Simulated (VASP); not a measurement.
# MgTe in VASP: single point with PBE

Aim: the single point of MgTe with PBE.

Program: VASP 6.6.1. These are calculated values, not measurements. Logs are shortened: lines on timing, memory, paths and dates and some standing lists are left out, and cuts for length are marked.

### Step 1. The cell of the first run

The cell holds a slab with vacuum, 32 atoms: a = 7.497 Å, b = 7.984 Å, c = 30.134 Å, α = 90.00°, β = 90.00°, γ = 90.00°.

### Step 2. Single point, PBE

INCAR reads:

```
  ALGO = Normal
  DIPOL = 0.5 0.5 0.500
  EDIFF = 1E-6
  ENCUT = 520
  GGA = PE
  GGA_COMPAT = F
  IDIPOL = 3
  ISIF = 2
  ISMEAR = 0
  LASPH = T
  LCHARG = F
  LDIPOL = T
  LREAL = Auto
  LWAVE = F
  NBANDS = 86
  NELM = 120
  NELMDL = -8
  PREC = Accurate
  SIGMA = 0.03
```

KPOINTS reads:

```
k-points
0
Gamma
  3 3 1
```

POSCAR reads:

```
MgTe
1.0
    7.4969980088      0.0000000000      0.0000000000
    0.0000000000      7.9841318668      0.0000000000
    0.0000000000      0.0000000000     30.1337423366
Mg Te
16 16
Direct
   -0.0380684167      0.6116359827      0.2508992900
    0.4619315833      0.3883640173      0.2508992900
    0.0094765224      0.1711924447      0.3054145052
    0.5094765224      0.8288075553      0.3054145052
    0.0068089150      0.6682648714      0.3861926685
    0.5068089150      0.3317351286      0.3861926685
    0.0066907557      0.1680273419      0.4608961478
    0.5066907557      0.8319726581      0.4608961478
    0.0066907105      0.6680273669      0.5391039028
    0.5066907105      0.3319726331      0.5391039028
    0.0068088102      0.1682648591      0.6138073277
    0.5068088102      0.8317351409      0.6138073277
    0.0094762265      0.6711924899      0.6945854861
    0.5094762265      0.3288075101      0.6945854861
   -0.0380684740      0.1116361010      0.7491007318
    0.4619315260      0.8883638990      0.7491007318
    0.6188182360      0.6828138896      0.2262316481
    0.1188182360      0.3171861104      0.2262316481
    0.6288985474      0.1670780538      0.3089981449
    0.1288985474      0.8329219462      0.3089981449
    0.6292751619      0.6666848528      0.3840261830
    0.1292751619      0.3333151472      0.3840261830
    0.6301007852      0.1654953824      0.4624717934
    0.1301007852      0.8345046176      0.4624717934
    0.6301007836      0.6654953146      0.5375281827
    0.1301007836      0.3345046854      0.5375281827
    0.6292750590      0.1666848729      0.6159738416
    0.1292750590      0.8333151271      0.6159738416
    0.6288982552      0.6670781017      0.6910018053
    0.1288982552      0.3329218983      0.6910018053
    0.6188181220      0.1828138981      0.7737683411
    0.1188181220      0.8171861019      0.7737683411
```

Potentials or basis: VASP PAW PBE potentials, release 64 (Mg, Te).

On the command line:

```sh
$ cat potpaw_PBE.64/Mg/POTCAR potpaw_PBE.64/Te/POTCAR > POTCAR
$ mpirun -np 1 vasp_std > vasp.out
```

OUTCAR:

```text
EDIFF = 1E-6
   ENCUT = 520
   GGA = PE
   ISIF = 2
   ISMEAR = 0
   LASPH = T
   LREAL = Auto
   NELM = 120
   NELMDL = -8
   PREC = Accurate

 ion  position               nearest neighbor table
   1  0.962  0.612  0.251-  18 2.73  17 2.74  20 2.78
   2  0.462  0.388  0.251-  17 2.73  18 2.74  19 2.78
   3  0.009  0.171  0.305-  18 2.78  22 2.84  20 2.85  19 2.86
   4  0.509  0.829  0.305-  17 2.78  21 2.84  19 2.85  20 2.86
   5  0.007  0.668  0.386-  24 2.81  20 2.82  22 2.83  21 2.83
   6  0.507  0.332  0.386-  23 2.81  19 2.82  21 2.83  22 2.83
   7  0.007  0.168  0.461-  24 2.82  22 2.82  26 2.82  23 2.82
   8  0.507  0.832  0.461-  23 2.82  21 2.82  25 2.82  24 2.82
   9  0.007  0.668  0.539-  26 2.82  28 2.82  24 2.82  25 2.82
  10  0.507  0.332  0.539-  25 2.82  27 2.82  23 2.82  26 2.82
  11  0.007  0.168  0.614-  26 2.81  30 2.82  28 2.83  27 2.83
  12  0.507  0.832  0.614-  25 2.81  29 2.82  27 2.83  28 2.83
  13  0.009  0.671  0.695-  32 2.78  28 2.84  30 2.85  29 2.86
  14  0.509  0.329  0.695-  31 2.78  27 2.84  29 2.85  30 2.86
  15  0.962  0.112  0.749-  32 2.73  31 2.74  30 2.78
  16  0.462  0.888  0.749-  31 2.73  32 2.74  29 2.78
  17  0.619  0.683  0.226-   2 2.73   1 2.74   4 2.78
  18  0.119  0.317  0.226-   1 2.73   2 2.74   3 2.78
  19  0.629  0.167  0.309-   2 2.78   6 2.82   4 2.85   3 2.86
  20  0.129  0.833  0.309-   1 2.78   5 2.82   3 2.85   4 2.86
  21  0.629  0.667  0.384-   8 2.82   6 2.83   5 2.83   4 2.84
  22  0.129  0.333  0.384-   7 2.82   5 2.83   6 2.83   3 2.84
  23  0.630  0.165  0.462-   6 2.81   8 2.82  10 2.82   7 2.82
  24  0.130  0.835  0.462-   5 2.81   7 2.82   9 2.82   8 2.82
  25  0.630  0.665  0.538-  12 2.81  10 2.82   8 2.82   9 2.82
  26  0.130  0.335  0.538-  11 2.81   9 2.82   7 2.82  10 2.82
  27  0.629  0.167  0.616-  10 2.82  12 2.83  11 2.83  14 2.84
  28  0.129  0.833  0.616-   9 2.82  11 2.83  12 2.83  13 2.84
  29  0.629  0.667  0.691-  16 2.78  12 2.82  14 2.85  13 2.86
  30  0.129  0.333  0.691-  15 2.78  11 2.82  13 2.85  14 2.86
  31  0.619  0.183  0.774-  16 2.73  15 2.74  14 2.78
  32  0.119  0.817  0.774-  15 2.73  16 2.74  13 2.78

  LATTYP: Found a simple orthorhombic cell.
 ALAT       =     7.4969980088
 B/A-ratio  =     1.0649771892
 C/A-ratio  =     4.0194411551

  Lattice vectors:

 A1 = (   7.4969980088,   0.0000000000,   0.0000000000)
 A2 = (   0.0000000000,   7.9841318668,   0.0000000000)
 A3 = (   0.0000000000,   0.0000000000,  30.1337423366)

Analysis of symmetry for initial positions (statically):
=====================================================================
 Subroutine PRICEL returns:
 Original cell was already a primitive cell.

 Routine SETGRP: Setting up the symmetry group for a
 simple orthorhombic supercell.

 Subroutine GETGRP returns: Found  4 space group operations
 (whereof  1 operations were pure point group operations)
 out of a pool of  8 trial point group operations.

The static configuration has the point symmetry C_1 .
 The point group associated with its full space group is C_2v.

Analysis of symmetry for dynamics (positions and initial velocities):
=====================================================================
 Subroutine PRICEL returns:
 Original cell was already a primitive cell.

 Routine SETGRP: Setting up the symmetry group for a
 simple orthorhombic supercell.

 Subroutine GETGRP returns: Found  4 space group operations
 (whereof  1 operations were pure point group operations)
 out of a pool of  8 trial point group operations.

The dynamic configuration has the point symmetry C_1 .
 The point group associated with its full space group is C_2v.

 Subroutine INISYM returns: Found  4 space group operations
 (whereof  1 operations are pure point group operations),
 and found     1 'primitive' translations

----------------------------------------------------------------------------------------

                                     Primitive cell

  volume of cell :    1803.7160

  direct lattice vectors                    reciprocal lattice vectors
     7.496998009  0.000000000  0.000000000     0.133386723  0.000000000  0.000000000
     0.000000000  7.984131867  0.000000000     0.000000000  0.125248432  0.000000000
     0.000000000  0.000000000 30.133742337     0.000000000  0.000000000  0.033185390

  length of vectors
     7.496998009  7.984131867 30.133742337     0.133386723  0.125248432  0.033185390

[... 75 lines left out ...]
 generate k-points for:    3    3    1

 Generating k-lattice:

  Cartesian coordinates                     Fractional coordinates (reciprocal lattice)
     0.044462241  0.000000000  0.000000000     0.333333333  0.000000000  0.000000000
     0.000000000  0.041749477  0.000000000     0.000000000  0.333333333  0.000000000
     0.000000000  0.000000000  0.033185390     0.000000000  0.000000000  1.000000000

  Length of vectors
     0.044462241  0.041749477  0.033185390

  Shift w.r.t. Gamma in fractional coordinates (k-lattice)
     0.000000000  0.000000000  0.000000000

 Subroutine IBZKPT returns following result:
 ===========================================

 Found      4 irreducible k-points:

 Following reciprocal coordinates:
            Coordinates               Weight
  0.000000  0.000000  0.000000      1.000000
  0.333333  0.000000  0.000000      2.000000
  0.000000  0.333333  0.000000      2.000000
  0.333333  0.333333  0.000000      4.000000
   k-points           NKPTS =      4   k-points in BZ     NKDIM =      4   number of bands    NBANDS=     86
   number of dos      NEDOS =    301   number of ions     NIONS =     32
   total plane-waves  NPLWV = 752640
   dimension x,y,z NGX =    56 NGY =   60 NGZ =  224
   dimension x,y,z NGXF=   112 NGYF=  120 NGZF=  448
   ions per type =              16  16
   NGX,Y,Z   is equivalent  to a cutoff of  12.42, 12.49, 12.36 a.u.
   NGXF,Y,Z  is equivalent  to a cutoff of  24.84, 24.99, 24.72 a.u.
 SYSTEM =  unknown system
   PREC   = accura    normal or accurate (medium, high low for compatibility)
   ISTART =      0    job   : 0-new  1-cont  2-samecut
   ICHARG =      2    charge: 1-file 2-atom 10-const
   ISPIN  =      1    spin polarized calculation?
   LNONCOLLINEAR =      F non collinear calculations
   LSORBIT =      F    spin-orbit coupling
   LASPH  =      T    aspherical Exc in radial PAW
   ENCUT  =  520.0 eV  38.22 Ry    6.18 a.u.  13.94 14.85 56.03*2*pi/ulx,y,z
   NELM   =    120;   NELMIN=  2; NELMDL= -8     # of ELM steps
   EDIFF  = 0.1E-05   stopping-criterion for ELM
   LREAL  =      T    real-space projection
   EDIFFG = 0.1E-04   stopping-criterion for IOM
   NSW    =      0    number of steps for IOM
   IBRION =     -1    ionic relax: 0-MD 1-quasi-New 2-CG
   NFREE  =      0    steps in history (QN), initial steepest desc. (CG)
   ISIF   =      2    stress and relaxation
   ISYM   =      2    0-nonsym 1-usesym 2-fastsym
   POTIM  = 0.5000    time-step for ionic-motion
   TEBEG  =    0.0;   TEEND  =   0.0 temperature during run
   PSTRESS=    0.0 pullay stress
   NELECT =     128.0000    total number of electrons
   NUPDOWN=      -1.0000    fix difference up-down
   EMIN   =  10.00;   EMAX   =-10.00  energy-range for DOS
   EFERMI =   0.00;   METHOD = LEGACY
   ISMEAR =     0;   SIGMA  =   0.03  broadening in eV -4-tet -1-fermi 0-gaus
   EFERMI_NEDOS =   21; number of points for ismear=-14 and -15
   IALGO  =     38    algorithm
   IMIX   =      4    mixing-type and parameters
     AMIX     =   0.40;   BMIX     =  1.00
     AMIX_MAG =   1.60;   BMIX_MAG =  1.00
  volume/ion in A,a.u.               =      56.37       380.38
  Fermi-wavevector in a.u.,A,eV,Ry     =   0.677780  1.280819  6.250323  0.459386
  Thomas-Fermi vector in A             =   1.755490
   LORBIT       =      0    0 simple, 1 ext, 2 COOP (PROOUT), +10 PAW based schemes
   GGA     = PE    functional components
   LHFCALC =     F    Hartree Fock is set to
   AEXX    =    0.0000 exact exchange contribution
   IVDW    =     0    specifies the selected vdW correction
   LEPSILON=     F    determine dielectric tensor
   LRPA    =     F    only Hartree local field effects (RPA)
 non-spin polarized calculation
 Gauss-broadening in eV      SIGMA  =   0.03
  energy-cutoff  :      520.00
  volume of cell :     1803.72
 maximum number of plane-waves:     48595
 NGX is ok and might be reduce to    56
   NGX = 27   NGY = 29   NGZ =113

 dipolmoment           0.000000      0.000000     -0.000000 electrons x Angstroem

 number of electron     127.9999999 magnetization

 dipolmoment           0.000000      0.000000      0.000067 electrons x Angstroem

 Free energy of the ion-electron system (eV)
  ---------------------------------------------------
  ext. energy  EPLUGINS =         0.00000000
  ---------------------------------------------------
  free energy    TOTEN  =      -100.36752825 eV

  energy without entropy =     -100.36752825  energy(sigma->0) =     -100.36752825

 E-fermi :  -1.0646     XC(G=0):  -5.1419

 val. band max:       -1.2038480431   @ k =   0.0000   0.0000   0.0000
 cond. band min:       1.2970908168   @ k =   0.0000   0.0000   0.0000
 fundamental gap:      2.5009388599
 Fermi energy:        -1.0645926573

 k-point     1 :       0.0000    0.0000    0.0000
  band No.  band energies     occupation
      1     -11.2749      2.00000
      2     -11.1424      2.00000
      3     -10.9667      2.00000
      4     -10.7591      2.00000
      5     -10.7455      2.00000
      6     -10.7311      2.00000
[... 305 lines left out ...]
     75       2.6962      0.00000
     76       2.6967      0.00000
 [bands above 76 left out]

------------------------ aborting loop because EDIFF is reached ----------------------------------------

 vacuum level on the upper side and lower side of the slab       (xc-potential included)        -0.135        -0.136

  FORCE on cell =-STRESS in cart. coord.  units (eV):
  Direction    XX          YY          ZZ          XY          YZ          ZX
  --------------------------------------------------------------------------------------
  -------------------------------------------------------------------------------------
  Total       -1.8392676     -1.3485691     -0.3626790      0.0000000      0.0000000      0.0000000
  in kB       -1.6337565     -1.1978864     -0.3221550      0.0000000      0.0000000      0.0000000
  external PRESSURE =      -1.0512660 kB  Pullay stress =       0.0000000 kB

 VOLUME and BASIS-vectors are now :
 -----------------------------------------------------------------------------
  energy-cutoff  :      520.00
  volume of cell :     1803.72
      direct lattice vectors                 reciprocal lattice vectors
     7.496998009  0.000000000  0.000000000     0.133386723  0.000000000  0.000000000
     0.000000000  7.984131867  0.000000000     0.000000000  0.125248432  0.000000000
     0.000000000  0.000000000 30.133742337     0.000000000  0.000000000  0.033185390

 POSITION                                       TOTAL-FORCE (eV/Angst)
 -----------------------------------------------------------------------------------
      7.21160      4.88338      7.56053        -0.027161     -0.010726      0.003824
      3.46310      3.10075      7.56053        -0.027161      0.010726      0.003824
      0.07105      1.36682      9.20328        -0.007038     -0.034735     -0.004121
      3.81954      6.61731      9.20328        -0.007038      0.034735     -0.004121
      0.05105      5.33551     11.63743         0.007822     -0.000616      0.002861
      3.79955      2.64862     11.63743         0.007822      0.000616      0.002861
[... 24 lines left out ...]
      4.63928      1.45961     23.31654         0.004278     -0.003873      0.010879
      0.89078      6.52452     23.31654         0.004278      0.003873      0.010879
 -----------------------------------------------------------------------------------
    total drift:                                0.069122      0.000752      0.004260

  FREE ENERGIE OF THE ION-ELECTRON SYSTEM (eV)
  ---------------------------------------------------
  free  energy   TOTEN  =      -100.3675282476 eV

  energy  without entropy=     -100.3675282476  energy(sigma->0) =     -100.36752825

 vacuum level on the upper side and lower side of the slab         4.514         4.514
```

Wall time 34 min (1 thread of Intel Xeon 6975P-C (Granite Rapids), shared host); peak memory 1.5 GiB.

Results:

- Free energy: -100.3675 eV
- Largest force: 0.036 eV/Å
- Band gap on the k mesh: 2.50 eV

Forces on the atoms (eV/Å):
```
Mg  -0.027 -0.011  0.004
Mg  -0.027  0.011  0.004
Mg  -0.007 -0.035 -0.004
Mg  -0.007  0.035 -0.004
Mg   0.008 -0.001  0.003
Mg   0.008  0.001  0.003
Mg  -0.001 -0.003 -0.001
Mg  -0.001  0.003 -0.001
Mg  -0.001 -0.003  0.001
Mg  -0.001  0.003  0.001
Mg   0.008 -0.001 -0.003
Mg   0.008  0.001 -0.003
Mg  -0.007 -0.035  0.004
Mg  -0.007  0.035  0.004
Mg  -0.027 -0.011 -0.004
Mg  -0.027  0.011 -0.004
Te   0.004 -0.004 -0.011
Te   0.004  0.004 -0.011
Te   0.016 -0.011  0.029
Te   0.016  0.011  0.029
Te   0.004 -0.001 -0.002
Te   0.004  0.001 -0.002
Te   0.003 -0.001 -0.003
Te   0.003  0.001 -0.003
Te   0.003 -0.001  0.003
Te   0.003  0.001  0.003
Te   0.004 -0.001  0.002
Te   0.004  0.001  0.002
Te   0.016 -0.011 -0.029
Te   0.016  0.011 -0.029
Te   0.004 -0.004  0.011
Te   0.004  0.004  0.011
```

Levels at points of the mesh, in eV from the valence-band top:
| k point | band 61 | band 62 | band 63 | band 64 | band 65 | band 66 | band 67 | band 68 |
| --- | --- | --- | --- | --- | --- | --- | --- | --- |
| (0.00, 0.00, 0.00) | -0.12 | -0.06 | -0.03 | 0.00 | 2.50 | 2.98 | 3.12 | 3.25 |

Caveat: spin-orbit coupling is left out, which moves the levels of the heavy elements.
